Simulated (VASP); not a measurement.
# K2MnWO6 (P1) in VASP: single point with BLYP

Aim: the single point of K2MnWO6 with BLYP.

All numbers are computed with VASP 6.6.1; they aren't measurements. Logs are shortened: lines on timing, memory, paths and dates and some standing lists are left out, and cuts for length are marked.

## Step 1: The cell of the first run

The typed cell holds 10 atoms: a = 5.726 Å, b = 5.689 Å, c = 5.732 Å, α = 59.97°, β = 60.20°, γ = 59.65°.

## Step 2: Single point, BLYP

Input file INCAR:

```
SYSTEM = K2MnWO6
PREC = Accurate ; ENCUT = 600
EDIFF = 1E-6 ; ISMEAR = -1
SIGMA = 0.1 ; LREAL = .False.
LASPH = .True. ; NELM = 120
ALGO = Normal ; ISIF = 2
LWAVE = .False. ; LCHARG = .True.
GGA = B5 ; ALDAX = 1.0
AGGAX = 1.0 ; AGGAC = 1.0
ALDAC = 0.0 ; LELF = .True.
LVHAR = .True. ; NBANDS = 52
GGA_COMPAT = .False.
```

Input file KPOINTS:

```
Automatic mesh
0
Gamma
  4 4 4
  0.5 0.5 0
```

Input file POSCAR:

```
K2MnWO6
1.0
   -0.0010550000      4.0402940000      4.0580540000
    4.0138860000      0.0255940000      4.0314040000
    4.0533060000      4.0530640000     -0.0138250000
K O Mn W
2 6 1 1
Direct
    0.2762410000      0.2876710000      0.2243700000
    0.7060610000      0.7830690000      0.7976560000
    0.7769600000      0.2593580000      0.2592490000
    0.2628480000      0.6943650000      0.2691870000
    0.2641150000      0.7579330000      0.7497030000
    0.7556970000      0.2534550000      0.7349220000
    0.2661540000      0.3065740000      0.6927450000
    0.7800070000      0.7522300000      0.2436150000
    0.0310050000      0.9793090000      0.9548110000
    0.4724470000      0.5423080000      0.5177800000
```

Potentials or basis: VASP PAW PBE potentials, release 64 (K_sv, O, Mn_pv, W_sv).

The run is started by

```sh
cat potpaw_PBE.64/K_sv/POTCAR potpaw_PBE.64/O/POTCAR potpaw_PBE.64/Mn_pv/POTCAR potpaw_PBE.64/W_sv/POTCAR > POTCAR
mpirun -np 1 vasp_std > vasp.out
```

OUTCAR:

```text
SYSTEM = K2MnWO6
   PREC = Accurate
   ENCUT = 600
   EDIFF = 1E-6
   ISMEAR = -1
   LREAL = .False.
   LASPH = .True.
   NELM = 120
   ISIF = 2
   GGA = B5

 ion  position               nearest neighbor table
   1  0.276  0.288  0.224-   4 2.41   5 2.70   7 2.71   8 2.73   6 2.79   3 2.85   9 3.21  10 3.32
                             9 3.45  10 3.46  10 3.49   2 3.76   2 3.77
   2  0.706  0.783  0.798-   6 2.66   4 2.67   8 2.70   5 2.76   7 2.78   3 2.83   9 3.19   9 3.21
                            10 3.38  10 3.52  10 3.52  10 3.58   1 3.76   1 3.77
   3  0.777  0.259  0.259-  10 2.19   9 2.37   2 2.83   1 2.85
   4  0.263  0.694  0.269-  10 1.91   9 2.22   1 2.41   2 2.67
   5  0.264  0.758  0.750-   9 1.72  10 1.81   1 2.70   2 2.76
   6  0.756  0.253  0.735-   9 2.01  10 2.04   2 2.66   1 2.79
   7  0.266  0.307  0.693-  10 1.81   9 2.29   1 2.71   2 2.78
   8  0.780  0.752  0.244-   9 1.96  10 2.12   2 2.70   1 2.73
   9  0.031  0.979  0.955-   5 1.72   8 1.96   6 2.01   4 2.22   7 2.29   3 2.37   2 3.19   2 3.21
                             1 3.21   1 3.45
  10  0.472  0.542  0.518-   5 1.81   7 1.81   4 1.91   6 2.04   8 2.12   3 2.19   1 3.32   2 3.38
                             1 3.46   1 3.49   2 3.52   2 3.52   2 3.58

  LATTYP: Found a triclinic cell.
 ALAT       =     9.8190164617
 B/A-ratio  =     0.5782530429
 C/A-ratio  =     0.5837739345
 COS(alpha) =     0.0000711865
 COS(beta)  =     0.2899578171
 COS(gamma) =     0.8635444432

  Lattice vectors:

 A1 = (   8.0288270000,  -3.9891060000,   4.0047540000)
 A2 = (   4.0149410000,  -4.0147000000,  -0.0266500000)
 A3 = (   4.0533060000,   4.0530640000,  -0.0138250000)

Analysis of symmetry for initial positions (statically):
=====================================================================
 Subroutine PRICEL returns:
 Original cell was already a primitive cell.

 Routine SETGRP: Setting up the symmetry group for a
 triclinic supercell.

 Subroutine GETGRP returns: Found  1 space group operations
 (whereof  1 operations were pure point group operations)
 out of a pool of  2 trial point group operations.

The static configuration has the point symmetry C_1 .

Analysis of symmetry for dynamics (positions and initial velocities):
=====================================================================
 Subroutine PRICEL returns:
 Original cell was already a primitive cell.

 Routine SETGRP: Setting up the symmetry group for a
 triclinic supercell.

 Subroutine GETGRP returns: Found  1 space group operations
 (whereof  1 operations were pure point group operations)
 out of a pool of  2 trial point group operations.

The dynamic configuration has the point symmetry C_1 .

 Subroutine INISYM returns: Found  1 space group operations
 (whereof  1 operations are pure point group operations),
 and found     1 'primitive' translations

----------------------------------------------------------------------------------------

                                     Primitive cell

  volume of cell :     131.8595

  direct lattice vectors                    reciprocal lattice vectors
    -0.001055000  4.040294000  4.058054000    -0.123918923  0.124344480  0.122591027
     4.013886000  0.025594000  4.031404000     0.125159011 -0.124742737  0.124229342
     4.053306000  4.053064000 -0.013825000     0.122738146  0.123561930 -0.122989254

  length of vectors
     5.726410655  5.688950174  5.732085872     0.214116812  0.216005689  0.213210130

  position of ions in fractional coordinates (direct lattice)
     0.276241000  0.287671000  0.224370000
     0.706061000  0.783069000  0.797656000
     0.776960000  0.259358000  0.259249000
     0.262848000  0.694365000  0.269187000
     0.264115000  0.757933000  0.749703000
     0.755697000  0.253455000  0.734922000
     0.266154000  0.306574000  0.692745000
     0.780007000  0.752230000  0.243615000
     0.031005000  0.979309000  0.954811000
     0.472447000  0.542308000  0.517780000

  ion indices of the primitive-cell ions
   primitive index   ion index
                 1           1
                 2           2
                 3           3
                 4           4
                 5           5
                 6           6
                 7           7
                 8           8
                 9           9
                10          10

----------------------------------------------------------------------------------------

 KPOINTS: Automatic mesh

Automatic generation of k-mesh.
 Grid dimensions read from file:
 generate k-points for:    4    4    4

 Generating k-lattice:

  Cartesian coordinates                     Fractional coordinates (reciprocal lattice)
    -0.030979731  0.031086120  0.030647757     0.250000000  0.000000000  0.000000000
     0.031289753 -0.031185684  0.031057335    -0.000000000  0.250000000 -0.000000000
     0.030684537  0.030890482 -0.030747314     0.000000000  0.000000000  0.250000000

  Length of vectors
     0.053529203  0.054001422  0.053302533

  Shift w.r.t. Gamma in fractional coordinates (k-lattice)
     0.500000000  0.500000000  0.000000000

 Subroutine IBZKPT returns following result:
 ===========================================

 Found     32 irreducible k-points:

 Following reciprocal coordinates:
            Coordinates               Weight
  0.125000  0.125000 -0.000000      2.000000
  0.375000  0.125000  0.000000      2.000000
 -0.375000  0.125000 -0.000000      2.000000
 -0.125000  0.125000 -0.000000      2.000000
  0.125000  0.375000 -0.000000      2.000000
  0.375000  0.375000 -0.000000      2.000000
[... 16 lines left out ...]
 -0.375000 -0.125000  0.250000      2.000000
 -0.125000 -0.125000  0.250000      2.000000
 [... further k-points ...]
   k-points           NKPTS =     32   k-points in BZ     NKDIM =     32   number of bands    NBANDS=     52
   number of dos      NEDOS =    301   number of ions     NIONS =     10
   total plane-waves  NPLWV = 110592
   dimension x,y,z NGX =    48 NGY =   48 NGZ =   48
   dimension x,y,z NGXF=    96 NGYF=   96 NGZF=   96
   ions per type =               2   6   1   1
   NGX,Y,Z   is equivalent  to a cutoff of  13.94, 14.03, 13.92 a.u.
   NGXF,Y,Z  is equivalent  to a cutoff of  27.87, 28.05, 27.84 a.u.
 SYSTEM =  K2MnWO6
   PREC   = accura    normal or accurate (medium, high low for compatibility)
   ISTART =      0    job   : 0-new  1-cont  2-samecut
   ICHARG =      2    charge: 1-file 2-atom 10-const
   ISPIN  =      1    spin polarized calculation?
   LNONCOLLINEAR =      F non collinear calculations
   LSORBIT =      F    spin-orbit coupling
   LASPH  =      T    aspherical Exc in radial PAW
   ENCUT  =  600.0 eV  44.10 Ry    6.64 a.u.  11.44 11.36 11.45*2*pi/ulx,y,z
   NELM   =    120;   NELMIN=  2; NELMDL= -5     # of ELM steps
   EDIFF  = 0.1E-05   stopping-criterion for ELM
   LREAL  =      F    real-space projection
   EDIFFG = 0.1E-04   stopping-criterion for IOM
   NSW    =      0    number of steps for IOM
   IBRION =     -1    ionic relax: 0-MD 1-quasi-New 2-CG
   NFREE  =      0    steps in history (QN), initial steepest desc. (CG)
   ISIF   =      2    stress and relaxation
   ISYM   =      2    0-nonsym 1-usesym 2-fastsym
   POTIM  = 0.5000    time-step for ionic-motion
   TEBEG  =    0.0;   TEEND  =   0.0 temperature during run
   PSTRESS=    0.0 pullay stress
   NELECT =      81.0000    total number of electrons
   NUPDOWN=      -1.0000    fix difference up-down
   EMIN   =  10.00;   EMAX   =-10.00  energy-range for DOS
   EFERMI =   0.00;   METHOD = LEGACY
   ISMEAR =    -1;   SIGMA  =   0.10  broadening in eV -4-tet -1-fermi 0-gaus
   EFERMI_NEDOS =   21; number of points for ismear=-14 and -15
   IALGO  =     38    algorithm
   IMIX   =      4    mixing-type and parameters
     AMIX     =   0.40;   BMIX     =  1.00
     AMIX_MAG =   1.60;   BMIX_MAG =  1.00
  volume/ion in A,a.u.               =      13.19        88.98
  Fermi-wavevector in a.u.,A,eV,Ry     =   1.391658  2.629853 26.350582  1.936713
  Thomas-Fermi vector in A             =   2.515476
   LORBIT       =      0    0 simple, 1 ext, 2 COOP (PROOUT), +10 PAW based schemes
   GGA     = B5    functional components
   LHFCALC =     F    Hartree Fock is set to
   AEXX    =    0.0000 exact exchange contribution
   IVDW    =     0    specifies the selected vdW correction
   LEPSILON=     F    determine dielectric tensor
   LRPA    =     F    only Hartree local field effects (RPA)
 non-spin polarized calculation
  energy-cutoff  :      600.00
  volume of cell :      131.86
 maximum number of plane-waves:      4424
 NGX is ok and might be reduce to    48
   NGX = 23   NGY = 23   NGZ = 23

 number of electron      81.0000004 magnetization

 Free energy of the ion-electron system (eV)
  ---------------------------------------------------
  ext. energy  EPLUGINS =         0.00000000
  ---------------------------------------------------
  free energy    TOTEN  =       -65.21099434 eV

  energy without entropy =      -64.90323722  energy(sigma->0) =      -65.05711578

 E-fermi :   2.8992     XC(G=0): -10.0905

 val. band max:        2.8980589817   @ k =  -0.1250  -0.1250   0.2500
 cond. band min:       2.9032355285   @ k =   0.1250   0.3750   0.2500
 fundamental gap:      0.0051765468
 Fermi energy:         2.8991716683

 k-point     1 :       0.1250    0.1250   -0.0000
  band No.  band energies     occupation
      1     -72.2366      2.00000
      2     -45.9296      2.00000
      3     -45.6817      2.00000
      4     -45.5936      2.00000
      5     -36.7825      2.00000
      6     -36.6936      2.00000
[... 44 lines left out ...]
     51      10.6199      0.00000
     52      10.9289      0.00000

 k-point     2 :       0.3750    0.1250    0.0000
  band No.  band energies     occupation
      1     -72.2366      2.00000
      2     -45.9296      2.00000
      3     -45.6817      2.00000
      4     -45.5936      2.00000
      5     -36.7825      2.00000
      6     -36.6937      2.00000
[... 44 lines left out ...]
     51      11.0074      0.00000
     52      11.4210      0.00000
[... 1153 lines left out ...]
     51      11.2411      0.00000
     52      11.6923      0.00000

 k-point    24 :      -0.1250   -0.1250    0.2500
  band No.  band energies     occupation
      1     -72.2366      2.00000
      2     -45.9296      2.00000
      3     -45.6817      2.00000
      4     -45.5936      2.00000
      5     -36.7825      2.00000
      6     -36.6938      2.00000
[... 44 lines left out ...]
     51      10.9068      0.00000
     52      11.4156      0.00000

 [... further k-points ...]
[... 5 lines left out ...]
  --------------------------------------------------------------------------------------
  -------------------------------------------------------------------------------------
  Total        7.0060795     -3.8090162     -1.1783521      0.5352710     -2.5097211      1.3631469
  in kB       85.1283239    -46.2819708    -14.3177277      6.5038830    -30.4947080     16.5631027
  external PRESSURE =       8.1762085 kB  Pullay stress =       0.0000000 kB

 VOLUME and BASIS-vectors are now :
 -----------------------------------------------------------------------------
  energy-cutoff  :      600.00
  volume of cell :      131.86
      direct lattice vectors                 reciprocal lattice vectors
    -0.001055000  4.040294000  4.058054000    -0.123918923  0.124344480  0.122591027
     4.013886000  0.025594000  4.031404000     0.125159011 -0.124742737  0.124229342
     4.053306000  4.053064000 -0.013825000     0.122738146  0.123561930 -0.122989254

 POSITION                                       TOTAL-FORCE (eV/Angst)
 -----------------------------------------------------------------------------------
      2.06383      2.03284      2.27762        -0.412145      0.206695     -1.005557
      6.37555      6.10569      6.01107        -0.950624     -0.019443      0.385005
      2.09103      4.19654      4.19494        -0.272345     -0.302230      0.242775
      3.87792      2.17079      3.86220         1.221748     -1.415852      2.951490
      6.08075      4.12510      4.11696         0.622456     -0.297893      0.628746
      3.99541      6.03841      4.07828         0.381961      0.989157      0.291247
      4.03818      3.89093      2.30641         0.290165      1.736656     -3.193604
      4.00599      4.15810      6.19449         0.221670     -0.935164      0.308671
      7.80094      4.02024      4.06061         6.224127     -0.462724     -1.578461
      4.27498      4.02130      4.09632        -7.327013      0.500797      0.969689
 -----------------------------------------------------------------------------------
    total drift:                                0.000695     -0.000288      0.001070

  FREE ENERGIE OF THE ION-ELECTRON SYSTEM (eV)
  ---------------------------------------------------
  free  energy   TOTEN  =       -65.2109943450 eV

  energy  without entropy=      -64.9032372234  energy(sigma->0) =      -65.05711578
```

It took 12 min on 1 thread of AMD EPYC 7R43 (Zen 3), shared host; peak memory 0.41 GiB.

What came out:

* Free energy: -65.2110 eV
* Pressure: 0.8 GPa
* Largest force: 7.408 eV/Å

Forces in eV/Å, atoms in the order of the input:
```
K   -0.412  0.207 -1.006
K   -0.951 -0.019  0.385
O   -0.272 -0.302  0.243
O    1.222 -1.416  2.951
O    0.622 -0.298  0.629
O    0.382  0.989  0.291
O    0.290  1.737 -3.194
O    0.222 -0.935  0.309
Mn   6.224 -0.463 -1.578
W   -7.327  0.501  0.970
```

Levels at points of the mesh, in eV from the Fermi level:
```tsv
k point	band 38	band 39	band 40	band 41	band 42	band 43
(0.12, 0.12, 0.00)	-0.54	-0.37	-0.23	-0.09	-0.06	0.90
```

Caveat: the PAW data sets were made with another functional, which shifts forces and pressure a little; spin-orbit coupling is left out, which moves the levels of the heavy elements; an odd number of electrons without spin polarisation forces a metal; a magnetic or distorted state may lie lower; the run has no spin polarisation; semilocal functionals often make such compounds metallic where correlation or magnetic order opens a gap, which also shifts bond lengths.
